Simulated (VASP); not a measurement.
**CdTe: relaxation of cell and atoms with PBE**

CdTe:

```
Cd Te
1.0
     4.20836    0.00000    0.00000
    -2.10418    3.64455    0.00000
     0.00000    0.00000   10.44808
Cd Te
3 3
Direct
  0.00000 0.33333 0.66667
  0.66667 0.66667 0.00000
  0.33333 0.00000 0.33333
  0.00000 0.33333 0.16667
  0.66667 0.66667 0.50000
  0.33333 0.00000 0.83333
```

```json
{"Program": "VASP 6.6.1", "Task": "relaxation of cell and atoms", "Functional": "PBE", "Potentials or basis": "VASP PAW PBE potentials, release 64 (Cd, Te)", "Cutoff": "500 eV", "k mesh": "8 × 8 × 4", "Occupations": "gaussian, width 0.03 eV", "Spin": "no spin polarisation", "Target pressure": "2 GPa", "Dipole correction": "no", "Further INCAR settings": "ALGO = Normal; EDIFF = 1e-07; IBRION = 2; EDIFFG = -0.005; NSW = 80; ISIF = 3"}
```

```yaml
Relaxed_volume: 27.69 Å³/atom
Relaxed_cell: a = 4.260 Å, b = 4.260 Å, c = 10.571 Å, α = 90.00°, β = 90.00°, γ = 120.00°
Space_group_after_relaxing_to_0.1_Å: Fm-3m (No. 225)
Energy_change_on_relaxing_the_run_minimises_the_enthalpy: -18.8 meV/atom
Ionic_steps: 5
Pressure_after_relaxing: 2.0 GPa
Band_gap_on_the_k_mesh: zero (bands 27 and 28 overlap by 0.83 eV)
```

The path:
| step | energy change (eV) | largest force (eV/Å) | pressure (GPa) | volume (Å³) |
| --- | --- | --- | --- | --- |
| 1 | 0.0000 | 0.0000 | 4.22 | 160.25 |
| 2 | -0.1399 | 0.0000 | 1.08 | 168.97 |
| 3 | -0.1127 | 0.0000 | 2.00 | 166.12 |
| 4 | -0.1141 | 0.0000 | 1.97 | 166.24 |
| 5 | -0.1127 | 0.0000 | 2.00 | 166.13 |

Final structure:
```
Cd Te
1.0
     4.25981    0.00000    0.00000
    -2.12991    3.68910    0.00000
     0.00000    0.00000   10.57124
Cd Te
3 3
Direct
  0.00000 0.33333 0.66667
  0.66667 0.66667 0.00000
  0.33333 0.00000 0.33333
  0.00000 0.33333 0.16667
  0.66667 0.66667 0.50000
  0.33333 0.00000 0.83333
```

Levels at points of the mesh, in eV from the Fermi level:
```csv
k point,band 25,band 26,band 27,band 28,band 29,band 30
"(0.00, 0.00, 0.00)",-0.11,-0.11,-0.11,0.49,2.93,2.93
"(0.50, 0.00, 0.00)",-1.37,-1.26,-0.72,-0.72,2.10,2.10
"(0.00, 0.00, 0.50)",-0.33,0.04,0.04,2.21,2.21,2.82
"(0.50, 0.00, 0.50)",-1.70,-0.02,-0.01,0.23,0.23,2.72
```

Wall time 12 min on 1 thread of Oxide Virtual Turin-like Processor (shared host), peak memory 0.34 GiB.

Caveat: the cell is relaxed towards a set pressure, so the run minimises the enthalpy, not the energy; spin-orbit coupling is left out, which moves the levels of the heavy elements.
